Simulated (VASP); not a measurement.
# Si6Ge in VASP: notebook, part 2 of 2

VASP 6.6.1.

## 3. Single point, PBE

This run uses another cell than the first one, of 18.31 Å³/atom.

INCAR

```
SYSTEM = Si6Ge
PREC = Accurate
ENCUT = 500
EDIFF = 1E-6
ISMEAR = 0
SIGMA = 0.2
LREAL = .FALSE.
LASPH = .TRUE.
NELM = 120
ALGO = Normal
ISIF = 2
LWAVE = .FALSE.
LCHARG = .FALSE.
GGA = PE
NBANDS = 28
GGA_COMPAT = .FALSE.
```

KPOINTS

```
regular mesh
0
G
  2 5 5
  0 0 0
```

POSCAR

```
Si6Ge
1.0
    7.7249893053      0.0000000000      0.0000000000
    0.0000000000      3.7885127793      2.1899792266
    0.0000000000     -3.7885127793      2.1899792266
Si Ge
6 1
Direct
    0.8308576327      0.1750335830      0.5085743870
    0.1691423673      0.5085743870      0.1750335830
    0.8308576327      0.5085743870      0.1750335830
    0.1691423673      0.1750335830      0.5085743870
    0.5000000000      0.5079791841      0.1747378682
    0.5000000000      0.1747378682      0.5079791841
    0.5000000000      0.8414469777      0.8414469777
```

Potentials or basis: VASP PAW PBE potentials, release 64 (Si, Ge_d).

Launch:

```
$ cat potpaw_PBE.64/Si/POTCAR potpaw_PBE.64/Ge_d/POTCAR > POTCAR
$ mpirun -np 1 vasp_std > vasp.out
```

OUTCAR:

```text
SYSTEM = Si6Ge
   PREC = Accurate
   ENCUT = 500
   EDIFF = 1E-6
   ISMEAR = 0
   LREAL = .FALSE.
   LASPH = .TRUE.
   NELM = 120
   ISIF = 2
   GGA = PE

 ion  position               nearest neighbor table
   1  0.831  0.175  0.509-   3 2.53   3 2.53   3 2.53   6 2.56   4 2.61
   2  0.169  0.509  0.175-   4 2.53   4 2.53   4 2.53   5 2.56   3 2.61
   3  0.831  0.509  0.175-   1 2.53   1 2.53   1 2.53   5 2.56   2 2.61
   4  0.169  0.175  0.509-   2 2.53   2 2.53   2 2.53   6 2.56   1 2.61
   5  0.500  0.508  0.175-   6 2.52   7 2.53   7 2.53   7 2.53   6 2.53   6 2.53   2 2.56   3 2.56

   6  0.500  0.175  0.508-   5 2.52   7 2.53   7 2.53   7 2.53   5 2.53   5 2.53   1 2.56   4 2.56

   7  0.500  0.841  0.841-   5 2.53   6 2.53   5 2.53   6 2.53   5 2.53   6 2.53

  LATTYP: Found a base centered orthorhombic cell.
 ALAT       =     4.3799584532
 B/A-ratio  =     1.7299309205
 C/A-ratio  =     1.7637129182

  Lattice vectors:

 A1 = (   0.0000000000,   3.7885127793,   2.1899792266)
 A2 = (   0.0000000000,  -3.7885127793,   2.1899792266)
 A3 = (   7.7249893053,   0.0000000000,   0.0000000000)

Analysis of symmetry for initial positions (statically):
=====================================================================
 Subroutine PRICEL returns:
 Original cell was already a primitive cell.

 Routine SETGRP: Setting up the symmetry group for a
 base centered orthorhombic supercell.

 Subroutine GETGRP returns: Found  4 space group operations
 (whereof  4 operations were pure point group operations)
 out of a pool of  8 trial point group operations.

The static configuration has the point symmetry C_2v.

Analysis of symmetry for dynamics (positions and initial velocities):
=====================================================================
 Subroutine PRICEL returns:
 Original cell was already a primitive cell.

 Routine SETGRP: Setting up the symmetry group for a
 base centered orthorhombic supercell.

 Subroutine GETGRP returns: Found  4 space group operations
 (whereof  4 operations were pure point group operations)
 out of a pool of  8 trial point group operations.

The dynamic configuration has the point symmetry C_2v.

 Subroutine INISYM returns: Found  4 space group operations
 (whereof  4 operations are pure point group operations),
 and found     1 'primitive' translations

----------------------------------------------------------------------------------------

                                     Primitive cell

  volume of cell :     128.1848

  direct lattice vectors                    reciprocal lattice vectors
     7.724989305  0.000000000  0.000000000     0.129450017  0.000000000  0.000000000
     0.000000000  3.788512779  2.189979227     0.000000000  0.131977910  0.228312668
     0.000000000 -3.788512779  2.189979227     0.000000000 -0.131977910  0.228312668

  length of vectors
     7.724989305  4.375938538  4.375938538     0.129450017  0.263713563  0.263713563

  position of ions in fractional coordinates (direct lattice)
     0.830857633  0.175033583  0.508574387
     0.169142367  0.508574387  0.175033583
     0.830857633  0.508574387  0.175033583
     0.169142367  0.175033583  0.508574387
[... 40 lines left out ...]
 Following reciprocal coordinates:
            Coordinates               Weight
  0.000000  0.000000  0.000000      1.000000
  0.500000  0.000000  0.000000      1.000000
  0.000000  0.200000  0.000000      4.000000
  0.500000  0.200000  0.000000      4.000000
  0.000000  0.400000  0.000000      4.000000
  0.500000  0.400000  0.000000      4.000000
[... 10 lines left out ...]
  0.000000 -0.400000  0.400000      2.000000
  0.500000 -0.400000  0.400000      2.000000
   k-points           NKPTS =     18   k-points in BZ     NKDIM =     18   number of bands    NBANDS=     28
   number of dos      NEDOS =    301   number of ions     NIONS =      7
   total plane-waves  NPLWV =  57344
   dimension x,y,z NGX =    56 NGY =   32 NGZ =   32
   dimension x,y,z NGXF=   112 NGYF=   64 NGZF=   64
   ions per type =               6   1
   NGX,Y,Z   is equivalent  to a cutoff of  12.05, 12.16, 12.16 a.u.
   NGXF,Y,Z  is equivalent  to a cutoff of  24.10, 24.31, 24.31 a.u.
 SYSTEM =  Si6Ge
   PREC   = accura    normal or accurate (medium, high low for compatibility)
   ISTART =      0    job   : 0-new  1-cont  2-samecut
   ICHARG =      2    charge: 1-file 2-atom 10-const
   ISPIN  =      1    spin polarized calculation?
   LNONCOLLINEAR =      F non collinear calculations
   LSORBIT =      F    spin-orbit coupling
   LASPH  =      T    aspherical Exc in radial PAW
   ENCUT  =  500.0 eV  36.75 Ry    6.06 a.u.  14.08  7.98  7.98*2*pi/ulx,y,z
   NELM   =    120;   NELMIN=  2; NELMDL= -5     # of ELM steps
   EDIFF  = 0.1E-05   stopping-criterion for ELM
   LREAL  =      F    real-space projection
   EDIFFG = 0.1E-04   stopping-criterion for IOM
   NSW    =      0    number of steps for IOM
   IBRION =     -1    ionic relax: 0-MD 1-quasi-New 2-CG
   NFREE  =      0    steps in history (QN), initial steepest desc. (CG)
   ISIF   =      2    stress and relaxation
   ISYM   =      2    0-nonsym 1-usesym 2-fastsym
   POTIM  = 0.5000    time-step for ionic-motion
   TEBEG  =    0.0;   TEEND  =   0.0 temperature during run
   PSTRESS=    0.0 pullay stress
   NELECT =      38.0000    total number of electrons
   NUPDOWN=      -1.0000    fix difference up-down
   EMIN   =  10.00;   EMAX   =-10.00  energy-range for DOS
   EFERMI =   0.00;   METHOD = LEGACY
   ISMEAR =     0;   SIGMA  =   0.20  broadening in eV -4-tet -1-fermi 0-gaus
   EFERMI_NEDOS =   21; number of points for ismear=-14 and -15
   IALGO  =     38    algorithm
   IMIX   =      4    mixing-type and parameters
     AMIX     =   0.40;   BMIX     =  1.00
     AMIX_MAG =   1.60;   BMIX_MAG =  1.00
  volume/ion in A,a.u.               =      18.31       123.58
  Fermi-wavevector in a.u.,A,eV,Ry     =   1.091584  2.062795 16.212098  1.191556
  Thomas-Fermi vector in A             =   2.227832
   LORBIT       =      0    0 simple, 1 ext, 2 COOP (PROOUT), +10 PAW based schemes
   GGA     = PE    functional components
   LHFCALC =     F    Hartree Fock is set to
   AEXX    =    0.0000 exact exchange contribution
   IVDW    =     0    specifies the selected vdW correction
   LEPSILON=     F    determine dielectric tensor
   LRPA    =     F    only Hartree local field effects (RPA)
 non-spin polarized calculation
 Gauss-broadening in eV      SIGMA  =   0.20
  energy-cutoff  :      500.00
  volume of cell :      128.18
 maximum number of plane-waves:      3270
   NGX = 29   NGY = 15   NGZ = 15

 number of electron      37.9999998 magnetization

 Free energy of the ion-electron system (eV)
  ---------------------------------------------------
  ext. energy  EPLUGINS =         0.00000000
  ---------------------------------------------------
  free energy    TOTEN  =       -33.87237230 eV

  energy without entropy =      -33.82173819  energy(sigma->0) =      -33.84705524

 E-fermi :   6.8556     XC(G=0): -10.1185

 val. band max:        6.7789858899   @ k =   0.5000   0.0000   0.0000
 cond. band min:       6.8862924571   @ k =   0.5000   0.0000   0.0000
 fundamental gap:      0.1073065672
 Fermi energy:         6.8556122922

 k-point     1 :       0.0000    0.0000    0.0000
  band No.  band energies     occupation
      1     -18.1160      2.00000
      2     -18.0817      2.00000
      3     -18.0815      2.00000
      4     -18.0813      2.00000
      5     -18.0811      2.00000
      6      -6.7356      2.00000
[... 547 lines left out ...]
     27      12.0421      0.00000
     28      12.1894      0.00000

------------------------ aborting loop because EDIFF is reached ----------------------------------------

  FORCE on cell =-STRESS in cart. coord.  units (eV):
  Direction    XX          YY          ZZ          XY          YZ          ZX
  --------------------------------------------------------------------------------------
  -------------------------------------------------------------------------------------
  Total       -0.0159395      0.1084098     -0.0688455      0.0000000      0.0000000      0.0000000
  in kB       -0.1992270      1.3550098     -0.8604979      0.0000000      0.0000000      0.0000000
  external PRESSURE =       0.0984283 kB  Pullay stress =       0.0000000 kB

 VOLUME and BASIS-vectors are now :
 -----------------------------------------------------------------------------
  energy-cutoff  :      500.00
  volume of cell :      128.18
      direct lattice vectors                 reciprocal lattice vectors
     7.724989305  0.000000000  0.000000000     0.129450017  0.000000000  0.000000000
     0.000000000  3.788512779  2.189979227     0.000000000  0.131977910  0.228312668
     0.000000000 -3.788512779  2.189979227     0.000000000 -0.131977910  0.228312668

 POSITION                                       TOTAL-FORCE (eV/Angst)
 -----------------------------------------------------------------------------------
      6.41837     -1.26362      1.49709         0.007662      0.002770     -0.000529
      1.30662      1.26362      1.49709        -0.007662     -0.002770     -0.000529
      6.41837      1.26362      1.49709         0.007662     -0.002770     -0.000529
      1.30662     -1.26362      1.49709        -0.007662      0.002770     -0.000529
      3.86249      1.26249      1.49514         0.000000      0.001639      0.003447
      3.86249     -1.26249      1.49514         0.000000     -0.001639      0.003447
      3.86249      0.00000      3.68550         0.000000      0.000000     -0.004776
 -----------------------------------------------------------------------------------
    total drift:                                0.000000      0.000000     -0.000817

  FREE ENERGIE OF THE ION-ELECTRON SYSTEM (eV)
  ---------------------------------------------------
  free  energy   TOTEN  =       -33.8723722992 eV

  energy  without entropy=      -33.8217381894  energy(sigma->0) =      -33.84705524
```

It took 52 s on 1 thread of Intel Xeon 8481C, shared host; peak memory 0.24 GiB.

What came out:

| Item | Value |
| --- | --- |
| Free energy | -33.8724 eV |
| Pressure | 0.0 GPa |
| Largest force | 0.008 eV/Å |
| Band gap on the k mesh | zero (bands 19 and 20 overlap by 2.66 eV) |

Forces in eV/Å, atoms in the order of the input:
```
Si   0.008  0.003 -0.001
Si  -0.008 -0.003 -0.001
Si   0.008 -0.003 -0.001
Si  -0.008  0.003 -0.001
Si   0.000  0.002  0.003
Si   0.000 -0.002  0.003
Ge   0.000  0.000 -0.005
```

Caveat: the k points lie up to 0.41 Å⁻¹ apart, too coarse for converged energies and pressures of a metal.

The gap in the log of VASP goes by the Fermi energy; the results here count the filled bands.